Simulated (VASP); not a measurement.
# Zn8O6F (a cell with a defect) in VASP: relaxation of the atoms with PBE+D3(BJ)

Aim: the relaxation of the atoms of Zn8O6F (a cell with a defect) with PBE+D3(BJ).

Program: VASP 6.6.1. These are calculated values, not measurements. Logs are shortened: lines on timing, memory, paths and dates and some standing lists are left out, and cuts for length are marked.

### Step 1. The cell of the first run

The cell holds a defect, 15 atoms: a = 6.475 Å, b = 5.607 Å, c = 5.222 Å, α = 90.00°, β = 90.00°, γ = 90.00°.

### Step 2. Relaxation of the atoms, PBE+D3(BJ)

INCAR

```
SYSTEM = Zn8O6F
ALGO = Normal ; EDIFF = 1E-6
EDIFFG = -0.03 ; ENCUT = 520
GGA = PE ; IBRION = 2
ISIF = 2 ; ISMEAR = -1
IVDW = 12 ; LASPH = .True.
LCHARG = .False. ; LREAL = Auto
LWAVE = .False. ; NELECT = 140.0
NELM = 80 ; NSW = 80
PREC = Accurate ; SIGMA = 0.05
```

KPOINTS

```
k-points
0
Gamma
  2 2 2
  0 0 0
```

POSCAR

```
Zn8O6F
1.0
   -3.2373510000     -5.6072560000      0.0000000000
    4.8560270000     -2.8036280000      0.0000000000
    0.0000000000      0.0000000000      5.2220610000
Zn O F
8 6 1
Direct
    0.5000000800      0.6666666500      0.5005917300
    0.5000000500      0.3333333300      0.0005917000
    0.2500000300      0.1666666700      0.5005917300
    0.2500000700      0.8333333000      0.0005917000
    0.0000000400      0.6666666400      0.5005917300
    0.0000000200      0.3333333100      0.0005917000
    0.7500000600      0.1666666900      0.5005917300
    0.7500001000      0.8333333100      0.0005917000
    0.5000000800      0.6666666500      0.8797183500
    0.2500000700      0.8333333000      0.3797183200
    0.0000000400      0.6666666400      0.8797183500
    0.0000000200      0.3333333100      0.3797183200
    0.7500000600      0.1666666900      0.8797183500
    0.7500001000      0.8333333100      0.3797183200
    0.5000000500      0.3333333300      1.3797183800
```

Potentials or basis: VASP PAW PBE potentials, release 64 (Zn, O, F).

Command:

```bash
cat potpaw_PBE.64/Zn/POTCAR potpaw_PBE.64/O/POTCAR potpaw_PBE.64/F/POTCAR > POTCAR
mpirun -np 1 vasp_std > vasp.out
```

OUTCAR:

```text
SYSTEM = Zn8O6F
   EDIFF = 1E-6
   EDIFFG = -0.03
   ENCUT = 520
   GGA = PE
   IBRION = 2
   ISIF = 2
   ISMEAR = -1
   IVDW = 12
   LASPH = .True.
   LREAL = Auto
   NELECT = 140.0
   NELM = 80
   NSW = 80
   PREC = Accurate
 IVDW          = 12

 ion  position               nearest neighbor table
   1  0.500  0.667  0.501-  15 1.97  14 1.97  10 1.97   9 1.98
   2  0.500  0.333  0.001-  13 1.97   9 1.97  15 1.98
   3  0.250  0.167  0.501-  15 1.97  12 1.97  10 1.97
   4  0.250  0.833  0.001-  11 1.97   9 1.97  10 1.98
   5  0.000  0.667  0.501-  14 1.97  10 1.97  12 1.97  11 1.98
   6  0.000  0.333  0.001-  13 1.97  11 1.97  12 1.98
   7  0.750  0.167  0.501-  12 1.97  15 1.97  14 1.97  13 1.98
   8  0.750  0.833  0.001-  11 1.97   9 1.97  13 1.97  14 1.98
   9  0.500  0.667  0.880-   8 1.97   2 1.97   4 1.97   1 1.98
  10  0.250  0.833  0.380-   5 1.97   1 1.97   3 1.97   4 1.98
  11  0.000  0.667  0.880-   8 1.97   4 1.97   6 1.97   5 1.98
  12  0.000  0.333  0.380-   7 1.97   3 1.97   5 1.97   6 1.98
  13  0.750  0.167  0.880-   6 1.97   2 1.97   8 1.97   7 1.98
  14  0.750  0.833  0.380-   5 1.97   1 1.97   7 1.97   8 1.98
  15  0.500  0.333  0.380-   3 1.97   7 1.97   1 1.97   2 1.98

  LATTYP: Found a simple orthorhombic cell.
 ALAT       =     5.2220610000
 B/A-ratio  =     1.0737631643
 C/A-ratio  =     1.2398747624

  Lattice vectors:

 A1 = (   0.0000000000,   0.0000000000,  -5.2220610000)
 A2 = (   4.8560270000,  -2.8036280000,   0.0000000000)
 A3 = (  -3.2373510000,  -5.6072560000,   0.0000000000)

Analysis of symmetry for initial positions (statically):
=====================================================================
 Subroutine PRICEL returns:
 Original cell was already a primitive cell.

 Routine SETGRP: Setting up the symmetry group for a
 simple orthorhombic supercell.

 Subroutine GETGRP returns: Found  1 space group operations
 (whereof  1 operations were pure point group operations)
 out of a pool of  8 trial point group operations.

The static configuration has the point symmetry C_1 .

Analysis of symmetry for dynamics (positions and initial velocities):
=====================================================================
 Subroutine PRICEL returns:
 Original cell was already a primitive cell.

 Routine SETGRP: Setting up the symmetry group for a
 simple orthorhombic supercell.

 Subroutine GETGRP returns: Found  1 space group operations
 (whereof  1 operations were pure point group operations)
 out of a pool of  8 trial point group operations.

The dynamic configuration has the point symmetry C_1 .

 Subroutine INISYM returns: Found  1 space group operations
 (whereof  1 operations are pure point group operations),
 and found     1 'primitive' translations
[... 101 lines left out ...]
   LASPH  =      T    aspherical Exc in radial PAW
   ENCUT  =  520.0 eV  38.22 Ry    6.18 a.u.  12.04 10.43  9.71*2*pi/ulx,y,z
   NELM   =     80;   NELMIN=  2; NELMDL= -5     # of ELM steps
   EDIFF  = 0.1E-05   stopping-criterion for ELM
   LREAL  =      T    real-space projection
   EDIFFG = -.3E-01   stopping-criterion for IOM
   NSW    =     80    number of steps for IOM
   IBRION =      2    ionic relax: 0-MD 1-quasi-New 2-CG
   NFREE  =      1    steps in history (QN), initial steepest desc. (CG)
   ISIF   =      2    stress and relaxation
   ISYM   =      2    0-nonsym 1-usesym 2-fastsym
   POTIM  = 0.5000    time-step for ionic-motion
   TEBEG  =    0.0;   TEEND  =   0.0 temperature during run
   PSTRESS=    0.0 pullay stress
   NELECT =     140.0000    total number of electrons
   NUPDOWN=      -1.0000    fix difference up-down
   EMIN   =  10.00;   EMAX   =-10.00  energy-range for DOS
   EFERMI =   0.00;   METHOD = LEGACY
   ISMEAR =    -1;   SIGMA  =   0.05  broadening in eV -4-tet -1-fermi 0-gaus
   EFERMI_NEDOS =   21; number of points for ismear=-14 and -15
   IALGO  =     38    algorithm
   IMIX   =      4    mixing-type and parameters
     AMIX     =   0.40;   BMIX     =  1.00
     AMIX_MAG =   1.60;   BMIX_MAG =  1.00
  volume/ion in A,a.u.               =      12.64        85.29
  Fermi-wavevector in a.u.,A,eV,Ry     =   1.479722  2.796269 29.791006  2.189577
  Thomas-Fermi vector in A             =   2.593845
   LORBIT       =      0    0 simple, 1 ext, 2 COOP (PROOUT), +10 PAW based schemes
   GGA     = PE    functional components
   LHFCALC =     F    Hartree Fock is set to
   AEXX    =    0.0000 exact exchange contribution
   IVDW    =    12    specifies the selected vdW correction
   LEPSILON=     F    determine dielectric tensor
   LRPA    =     F    only Hartree local field effects (RPA)
 conjugate gradient relaxation of ions
 non-spin polarized calculation
  energy-cutoff  :      520.00
  volume of cell :      189.59
 maximum number of plane-waves:      5140
   NGX = 25   NGY = 21   NGZ = 19

--------------------------------------- Ionic step        1  -------------------------------------------

 number of electron     140.0000098 magnetization

 Free energy of the ion-electron system (eV)
  ---------------------------------------------------
  ext. energy  EPLUGINS =         0.00000000
  ---------------------------------------------------
  free energy    TOTEN  =       -54.34549421 eV

  energy without entropy =      -54.31891676  energy(sigma->0) =      -54.33220548

------------------------ aborting loop because EDIFF is reached ----------------------------------------

 Edisp (eV)   -3.34271

 E8    (eV) :    -1.2765
[... 144 lines left out ...]
  FREE ENERGIE OF THE ION-ELECTRON SYSTEM (eV)
  ---------------------------------------------------
  free  energy   TOTEN  =       -59.0301422233 eV

  energy  without entropy=      -59.0061478302  energy(sigma->0) =      -59.01814503

[... ionic steps 4 to 36 ...]

--------------------------------------- Ionic step       37  -------------------------------------------

 number of electron     140.0000019 magnetization

------------------------ aborting loop because EDIFF is reached ----------------------------------------
[... 101 lines left out ...]
--------------------------------------- Ionic step       39  -------------------------------------------

 number of electron     140.0000017 magnetization

 Free energy of the ion-electron system (eV)
  ---------------------------------------------------
  ext. energy  EPLUGINS =         0.00000000
  ---------------------------------------------------
  free energy    TOTEN  =       -56.44377016 eV

  energy without entropy =      -56.44309910  energy(sigma->0) =      -56.44343463

 E-fermi :   3.3879     XC(G=0): -10.8928

 val. band max:        3.1123148422   @ k =   0.0000   0.0000   0.0000
 cond. band min:       3.6673524946   @ k =   0.0000   0.0000   0.0000
 fundamental gap:      0.5550376524
 Fermi energy:         3.3878927844

 k-point     1 :       0.0000    0.0000    0.0000
  band No.  band energies     occupation
      1     -21.8273      2.00000
      2     -16.7861      2.00000
      3     -16.3153      2.00000
      4     -16.2609      2.00000
      5     -16.1072      2.00000
      6     -15.9304      2.00000
[... 669 lines left out ...]
     81       9.5247      0.00000
     82       9.6687      0.00000
 [bands above 82 left out]

------------------------ aborting loop because EDIFF is reached ----------------------------------------

 Edisp (eV)   -3.34207

 E8    (eV) :    -1.2760
[... 38 lines left out ...]
  FREE ENERGIE OF THE ION-ELECTRON SYSTEM (eV)
  ---------------------------------------------------
  free  energy   TOTEN  =       -59.7858431021 eV

  energy  without entropy=      -59.7851720391  energy(sigma->0) =      -59.78550757

 reached required accuracy - stopping structural energy minimisation
```

Wall time 1.5 h (1 thread of Intel Xeon Platinum 8259CL at 2.50GHz (Skylake/Cascade Lake), shared host); peak memory 0.34 GiB.

What came out:

```yaml
Free_energy: -59.7858 eV
Energy_gained_by_relaxing: 139.8 meV/atom
Ionic_steps: 39
Largest_force_after_relaxing: 0.028 eV/Å
Dispersion_energy_per_atom: -0.223 eV
```

Forces in eV/Å, atoms in the order of the input:
```
Zn  -0.005 -0.007  0.002
Zn   0.012  0.009 -0.010
Zn  -0.009  0.009 -0.017
Zn  -0.003 -0.004 -0.020
Zn   0.015 -0.001  0.014
Zn  -0.007  0.001 -0.016
Zn   0.005  0.004 -0.005
Zn  -0.004 -0.009  0.009
O    0.013 -0.001  0.024
O   -0.008 -0.008 -0.009
O    0.005 -0.003  0.009
O    0.014  0.002  0.002
O   -0.015 -0.011  0.001
O   -0.013 -0.004 -0.001
F   -0.001  0.022  0.015
```

Step by step:
```
step  energy change (eV)  largest force (eV/Å)  pressure (GPa)
   1              0.0000                2.5505           13.97
   2             -0.8138                1.8206           12.16
   3             -1.3419                1.3299           10.02
   4             -1.3595                1.1116           10.22
   5             -1.5965                0.5854            8.18
   6             -1.5977                0.6478            8.05
   7             -1.6728                0.2885            7.48
   8             -1.6825                0.3123            7.24
   9             -1.7095                0.2250            7.07
  10             -1.7114                0.2537            7.02
  11             -1.7278                0.2316            6.94
  12             -1.7506                0.3039            6.73
  13             -1.7610                0.3300            6.66
  14             -1.7889                0.3996            6.56
  15             -1.8148                0.4501            6.38
  16             -1.8330                0.4794            6.30
  17             -1.8651                0.6721            6.12
  18             -1.9032                0.5016            6.03
  19             -1.9719                0.3334            5.86
  20             -1.9794                0.3993            5.81
  21             -2.0164                0.2783            5.60
  22             -2.0435                0.3336            5.27
  23             -2.0601                0.2189            5.26
  24             -2.0667                0.1396            5.29
  25             -2.0749                0.1243            5.29
  26             -2.0778                0.1372            5.32
  27             -2.0835                0.0959            5.34
  28             -2.0844                0.0990            5.35
  29             -2.0882                0.0689            5.32
  30             -2.0894                0.0742            5.30
  31             -2.0924                0.0502            5.26
  32             -2.0929                0.0571            5.24
  33             -2.0947                0.0461            5.30
  34             -2.0947                0.0433            5.30
  35             -2.0957                0.0493            5.31
  36             -2.0959                0.0573            5.32
  37             -2.0969                0.0395            5.30
  38             -2.0971                0.0395            5.31
  39             -2.0976                0.0276            5.31
```

Final structure:
```xyz
15
Lattice="-3.2374 -5.6073 0.0000 4.8560 -2.8036 0.0000 0.0000 0.0000 5.2221" Properties=species:S:1:pos:R:3 pbc="T T T"
Zn    1.6445   -4.5449    2.6810
Zn    0.0495   -3.6463    4.6140
Zn    0.0390   -1.8832    2.9649
Zn    3.5832   -3.7883    0.0472
Zn   -0.0316   -7.4419    2.7170
Zn    1.2927   -1.0437    0.0329
Zn   -1.6478   -4.6438    2.6331
Zn    1.5597   -6.5147    0.0548
O     1.8547   -4.6647    4.7018
O     3.3495   -3.7242    2.0891
O     3.1097   -1.8246    4.7206
O     1.5638   -0.9378    2.0541
O    -1.7063   -4.7293    4.6152
O     1.5881   -6.4597    2.0652
F    -0.0621   -3.9637    1.4136
```

Caveat: the k points lie up to 0.60 Å⁻¹ apart; the cell carries a net charge on a neutralising background, which shifts energy and pressure; the cell is charged against a uniform background, so pressure and absolute levels hang on convention.
